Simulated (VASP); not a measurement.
# Cu3GeS4 (P-43m) in VASP: single point with PBE

Aim: the single point of Cu3GeS4 with PBE.

Program: VASP 6.6.1. These are calculated values, not measurements. Logs are shortened: lines on timing, memory, paths and dates and some standing lists are left out, and cuts for length are marked.

## (1) The cell of the first run

Symmetry: P-43m, No. 215, cubic system. Conventional cell: a = 5.375 Å, b = 5.375 Å, c = 5.375 Å, α = 90.00°, β = 90.00°, γ = 90.00°. Ge (site symmetry -43m) has 4 S at 2.19 Å and 6 Cu at 2.69 Å within 2.9 Å. Cu (site symmetry -42m) has 4 S at 2.28 Å and 2 Ge at 2.69 Å within 3.0 Å. S (site symmetry 3m) has 1 Ge at 2.19 Å and 3 Cu at 2.28 Å within 2.9 Å.

## (2) Single point, PBE, collinear spin

INCAR

```
SYSTEM = Cu3GeS4
ALGO = Normal
EDIFF = 1E-7
ENCUT = 520
GGA = PE
ISIF = 2
ISMEAR = -1
ISPIN = 2
LASPH = .TRUE.
LCHARG = .FALSE.
LMAXMIX = 4
LORBIT = 11
LREAL = .FALSE.
LWAVE = .FALSE.
MAGMOM = 2 3 1 3 2 1 1 2
NBANDS = 50
NELM = 150
PREC = Accurate
SIGMA = 0.1
```

KPOINTS

```
k-points
0
G
  4 4 4
  0 0 0
```

POSCAR

```
Cu3GeS4
1.0
    5.3752620000      0.0000000000      0.0000000000
    0.0000000000      5.3752620000      0.0000000000
    0.0000000000      0.0000000000      5.3752620000
Ge Cu S
1 3 4
Direct
    0.0000000000      0.0000000000      0.0000000000
    0.5000000000      0.0000000000      0.0000000000
    0.0000000000      0.5000000000      0.0000000000
    0.0000000000      0.0000000000      0.5000000000
    0.2350000000      0.2350000000      0.2350000000
    0.2350000000      0.7650000000      0.7650000000
    0.7650000000      0.7650000000      0.2350000000
    0.7650000000      0.2350000000      0.7650000000
```

Potentials or basis: VASP PAW PBE potentials, release 64 (Ge_d, Cu, S).

Command:

```bash
$ cat potpaw_PBE.64/Ge_d/POTCAR potpaw_PBE.64/Cu/POTCAR potpaw_PBE.64/S/POTCAR > POTCAR
$ mpirun -np 1 vasp_std > vasp.out
```

OUTCAR:

```text
SYSTEM = Cu3GeS4
   EDIFF = 1E-7
   ENCUT = 520
   GGA = PE
   ISIF = 2
   ISMEAR = -1
   ISPIN = 2
   LASPH = .TRUE.
   LORBIT = 11
   LREAL = .FALSE.
   NELM = 150
   PREC = Accurate

 ion  position               nearest neighbor table
   1  0.000  0.000  0.000-   5 2.19   6 2.19   7 2.19   8 2.19   3 2.69   4 2.69   2 2.69   4 2.69
                             3 2.69   2 2.69
   2  0.500  0.000  0.000-   5 2.28   6 2.28   7 2.28   8 2.28   1 2.69   1 2.69
   3  0.000  0.500  0.000-   5 2.28   6 2.28   7 2.28   8 2.28   1 2.69   1 2.69
   4  0.000  0.000  0.500-   5 2.28   6 2.28   7 2.28   8 2.28   1 2.69   1 2.69
   5  0.235  0.235  0.235-   1 2.19   2 2.28   3 2.28   4 2.28
   6  0.235  0.765  0.765-   1 2.19   2 2.28   3 2.28   4 2.28
   7  0.765  0.765  0.235-   1 2.19   2 2.28   3 2.28   4 2.28
   8  0.765  0.235  0.765-   1 2.19   2 2.28   3 2.28   4 2.28

  LATTYP: Found a simple cubic cell.
 ALAT       =     5.3752620000

  Lattice vectors:

 A1 = (   5.3752620000,   0.0000000000,   0.0000000000)
 A2 = (   0.0000000000,   5.3752620000,   0.0000000000)
 A3 = (   0.0000000000,   0.0000000000,   5.3752620000)

Analysis of symmetry for initial positions (statically):
=====================================================================
 Subroutine PRICEL returns:
 Original cell was already a primitive cell.

 Routine SETGRP: Setting up the symmetry group for a
 simple cubic supercell.

 Subroutine GETGRP returns: Found 24 space group operations
 (whereof 24 operations were pure point group operations)
 out of a pool of 48 trial point group operations.

The static configuration has the point symmetry T_d .

Analysis of symmetry for dynamics (positions and initial velocities):
=====================================================================
 Subroutine PRICEL returns:
 Original cell was already a primitive cell.

 Routine SETGRP: Setting up the symmetry group for a
 simple cubic supercell.

 Subroutine GETGRP returns: Found 24 space group operations
 (whereof 24 operations were pure point group operations)
 out of a pool of 48 trial point group operations.

The dynamic configuration has the point symmetry T_d .

Analysis of structural, dynamic, and magnetic symmetry:
=====================================================================
 Subroutine PRICEL returns:
 Original cell was already a primitive cell.

 Routine SETGRP: Setting up the symmetry group for a
 simple cubic supercell.

 Subroutine GETGRP returns: Found  4 space group operations
 (whereof  4 operations were pure point group operations)
 out of a pool of 48 trial point group operations.

The overall configuration has the point symmetry C_2v.

 Subroutine INISYM returns: Found  4 space group operations
 (whereof  4 operations are pure point group operations),
 and found     1 'primitive' translations

----------------------------------------------------------------------------------------

                                     Primitive cell

  volume of cell :     155.3098

  direct lattice vectors                    reciprocal lattice vectors
     5.375262000  0.000000000  0.000000000     0.186037443  0.000000000  0.000000000
     0.000000000  5.375262000  0.000000000     0.000000000  0.186037443  0.000000000
     0.000000000  0.000000000  5.375262000     0.000000000  0.000000000  0.186037443

  length of vectors
     5.375262000  5.375262000  5.375262000     0.186037443  0.186037443  0.186037443

  position of ions in fractional coordinates (direct lattice)
     0.000000000  0.000000000  0.000000000
     0.500000000  0.000000000  0.000000000
     0.000000000  0.500000000  0.000000000
     0.000000000  0.000000000  0.500000000
     0.235000000  0.235000000  0.235000000
     0.235000000  0.765000000  0.765000000
     0.765000000  0.765000000  0.235000000
[... 46 lines left out ...]
  0.250000  0.250000  0.000000      8.000000
[... 13 lines left out ...]
  0.500000  0.250000  0.500000      2.000000
  0.500000  0.500000  0.500000      1.000000
   k-points           NKPTS =     21   k-points in BZ     NKDIM =     21   number of bands    NBANDS=     50
   number of dos      NEDOS =    301   number of ions     NIONS =      8
   total plane-waves  NPLWV =  64000
   dimension x,y,z NGX =    40 NGY =   40 NGZ =   40
   dimension x,y,z NGXF=    80 NGYF=   80 NGZF=   80
   ions per type =               1   3   4
   NGX,Y,Z   is equivalent  to a cutoff of  12.37, 12.37, 12.37 a.u.
   NGXF,Y,Z  is equivalent  to a cutoff of  24.74, 24.74, 24.74 a.u.
 SYSTEM =  Cu3GeS4
   PREC   = accura    normal or accurate (medium, high low for compatibility)
   ISTART =      0    job   : 0-new  1-cont  2-samecut
   ICHARG =      2    charge: 1-file 2-atom 10-const
   ISPIN  =      2    spin polarized calculation?
   LNONCOLLINEAR =      F non collinear calculations
   LSORBIT =      F    spin-orbit coupling
   LASPH  =      T    aspherical Exc in radial PAW
   ENCUT  =  520.0 eV  38.22 Ry    6.18 a.u.   9.99  9.99  9.99*2*pi/ulx,y,z
   NELM   =    150;   NELMIN=  2; NELMDL= -5     # of ELM steps
   EDIFF  = 0.1E-06   stopping-criterion for ELM
   LREAL  =      F    real-space projection
   EDIFFG = 0.1E-05   stopping-criterion for IOM
   NSW    =      0    number of steps for IOM
   IBRION =     -1    ionic relax: 0-MD 1-quasi-New 2-CG
   NFREE  =      0    steps in history (QN), initial steepest desc. (CG)
   ISIF   =      2    stress and relaxation
   ISYM   =      2    0-nonsym 1-usesym 2-fastsym
   POTIM  = 0.5000    time-step for ionic-motion
   TEBEG  =    0.0;   TEEND  =   0.0 temperature during run
   PSTRESS=    0.0 pullay stress
   NELECT =      71.0000    total number of electrons
   NUPDOWN=      -1.0000    fix difference up-down
   EMIN   =  10.00;   EMAX   =-10.00  energy-range for DOS
   EFERMI =   0.00;   METHOD = LEGACY
   ISMEAR =    -1;   SIGMA  =   0.10  broadening in eV -4-tet -1-fermi 0-gaus
   EFERMI_NEDOS =   21; number of points for ismear=-14 and -15
   IALGO  =     38    algorithm
   IMIX   =      4    mixing-type and parameters
     AMIX     =   0.40;   BMIX     =  1.00
     AMIX_MAG =   1.60;   BMIX_MAG =  1.00
  volume/ion in A,a.u.               =      19.41       131.01
  Fermi-wavevector in a.u.,A,eV,Ry     =   1.261134  2.383198 21.639515  1.590460
  Thomas-Fermi vector in A             =   2.394609
   LORBIT       =     11    0 simple, 1 ext, 2 COOP (PROOUT), +10 PAW based schemes
   GGA     = PE    functional components
   LHFCALC =     F    Hartree Fock is set to
   AEXX    =    0.0000 exact exchange contribution
   IVDW    =     0    specifies the selected vdW correction
   LEPSILON=     F    determine dielectric tensor
   LRPA    =     F    only Hartree local field effects (RPA)
 spin polarized calculation
  energy-cutoff  :      520.00
  volume of cell :      155.31
 maximum number of plane-waves:      4224
   NGX = 19   NGY = 19   NGZ = 19

 number of electron      70.9999972 magnetization      -0.0000177

 number of electron      70.9999972 magnetization       0.0000252

 Free energy of the ion-electron system (eV)
  ---------------------------------------------------
  ext. energy  EPLUGINS =         0.00000000
  ---------------------------------------------------
  free energy    TOTEN  =       -32.95907763 eV

  energy without entropy =      -32.81373070  energy(sigma->0) =      -32.88640417

 E-fermi :   4.2386     XC(G=0):  -9.5258

 val. band max:        4.1963481891   @ k =   0.5000   0.2500   0.5000
 cond. band min:       4.2652024497   @ k =   0.0000   0.2500   0.0000
 fundamental gap:      0.0688542606
 Fermi energy:         4.2385766164

 spin component 1

 k-point     1 :       0.0000    0.0000    0.0000
  band No.  band energies     occupation
      1     -21.3367      1.00000
      2     -21.3367      1.00000
      3     -21.3367      1.00000
      4     -21.2867      1.00000
      5     -21.2867      1.00000
      6     -11.3101      1.00000
[... 1039 lines left out ...]
     46      11.2400      0.00000
     47      11.2400      0.00000
 Fermi energy:         4.2385766164

 spin component 2

 k-point     1 :       0.0000    0.0000    0.0000
  band No.  band energies     occupation
      1     -21.3367      1.00000
      2     -21.3367      1.00000
      3     -21.3367      1.00000
      4     -21.2867      1.00000
      5     -21.2867      1.00000
      6     -11.3101      1.00000
[... 1039 lines left out ...]
     46      11.2400      0.00000
     47      11.2400      0.00000
 [bands above 47 left out]

------------------------ aborting loop because EDIFF is reached ----------------------------------------

  FORCE on cell =-STRESS in cart. coord.  units (eV):
  Direction    XX          YY          ZZ          XY          YZ          ZX
  --------------------------------------------------------------------------------------
  -------------------------------------------------------------------------------------
  Total        8.8675089      8.8670511      8.8675089     -0.0000000     -0.0000000     -0.0000030
  in kB       91.4772928     91.4725701     91.4772928     -0.0000000     -0.0000000     -0.0000308
  external PRESSURE =      91.4757185 kB  Pullay stress =       0.0000000 kB

 VOLUME and BASIS-vectors are now :
 -----------------------------------------------------------------------------
  energy-cutoff  :      520.00
  volume of cell :      155.31
      direct lattice vectors                 reciprocal lattice vectors
     5.375262000  0.000000000  0.000000000     0.186037443  0.000000000  0.000000000
     0.000000000  5.375262000  0.000000000     0.000000000  0.186037443  0.000000000
     0.000000000  0.000000000  5.375262000     0.000000000  0.000000000  0.186037443

 POSITION                                       TOTAL-FORCE (eV/Angst)
 -----------------------------------------------------------------------------------
      0.00000      0.00000      0.00000         0.000000     -0.000001      0.000000
      2.68763      0.00000      0.00000         0.000000     -0.000000      0.000000
      0.00000      2.68763      0.00000        -0.000000     -0.000001      0.000000
      0.00000      0.00000      2.68763         0.000000     -0.000000      0.000000
      1.26319      1.26319      1.26319         0.793082      0.793067      0.793082
      1.26319      4.11208      4.11208         0.793081     -0.793066     -0.793081
      4.11208      4.11208      1.26319        -0.793081     -0.793066      0.793081
      4.11208      1.26319      4.11208        -0.793082      0.793067     -0.793082
 -----------------------------------------------------------------------------------
    total drift:                               -0.000000      0.000003      0.000000

  FREE ENERGIE OF THE ION-ELECTRON SYSTEM (eV)
  ---------------------------------------------------
  free  energy   TOTEN  =       -32.9590776318 eV

  energy  without entropy=      -32.8137307001  energy(sigma->0) =      -32.88640417

 total charge

# of ion       s       p       d       tot
------------------------------------------
    1        1.050   1.291  10.275  12.615
    2        0.397   0.418   9.239  10.054
    3        0.397   0.418   9.239  10.054
    4        0.397   0.418   9.239  10.054
    5        1.344   2.382   0.000   3.726
    6        1.344   2.382   0.000   3.726
    7        1.344   2.382   0.000   3.726
    8        1.344   2.382   0.000   3.726
--------------------------------------------------
tot          7.615  12.072  37.993  57.681

 magnetization (x)

# of ion       s       p       d       tot
------------------------------------------
    1        0.000   0.000   0.000   0.000
    2        0.000   0.000   0.000   0.000
    3       -0.000  -0.000  -0.000  -0.000
    4        0.000   0.000   0.000   0.000
    5       -0.000  -0.000   0.000  -0.000
    6        0.000  -0.000   0.000  -0.000
    7        0.000  -0.000   0.000  -0.000
    8       -0.000  -0.000   0.000  -0.000
--------------------------------------------------
tot          0.000   0.000   0.000   0.000
```

Run time: 14 min. Hardware: 1 thread of Intel Xeon 8481C, shared host; peak memory 0.44 GiB.

Results:

* Free energy: -32.9591 eV
* Pressure: 9.1 GPa
* Largest force: 1.374 eV/Å
* Net moment: 0.00 μB per cell
* Valence electrons inside the program's atomic spheres: Ge 12.62; Cu 10.05; S 3.73

Forces in eV/Å, atoms in the order of the input:
```
Ge   0.000  0.000  0.000
Cu   0.000  0.000  0.000
Cu   0.000  0.000  0.000
Cu   0.000  0.000  0.000
S    0.793  0.793  0.793
S    0.793 -0.793 -0.793
S   -0.793 -0.793  0.793
S   -0.793  0.793 -0.793
```

Caveat: the cell stands under pressure; forces of over 1 eV/Å act on the atoms, so gaps and moduli don't describe the material at rest. With open d or f shells a metallic result of PBE can be an artefact of self-interaction; +U or a hybrid may open a gap.
